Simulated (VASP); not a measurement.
Ti, 3 atoms in the cell. The cell holds a slab with vacuum, 3 atoms: a = 2.885 Å, b = 2.885 Å, c = 28.477 Å, α = 90.00°, β = 90.00°, γ = 120.00°. 

```yaml
Program: VASP 6.6.1
Task: single point
Functional: PBE
Dispersion: D3(BJ)
Potentials_or_basis: VASP PAW PBE potentials, release 64 (Ti_sv)
Cutoff: 400 eV
k_mesh: 15 × 15 × 1
Occupations: methfessel-paxton, width 0.1 eV
Spin: no spin polarisation
Dipole_correction: yes
Further_INCAR_settings: ALGO = Normal; EDIFF = 1e-06; NBANDS = 25; NELMDL = -8
```

Potentials or basis: VASP PAW PBE potentials, release 64 (Ti_sv).

Run with:

```sh
$ cat potpaw_PBE.64/Ti_sv/POTCAR > POTCAR
$ mpirun -np 1 vasp_std > vasp.out
```

Hardware: 1 thread of Intel(R) Xeon(R) Processor (Emerald Rapids), with other jobs on the host.

Question: How long does it take, and how much memory?

Answer: It took 4.1 min on 1 thread of Intel(R) Xeon(R) Processor (Emerald Rapids), with other jobs on the host, peak memory 0.29 GiB. Counts: scf iterations 31, k points 27.
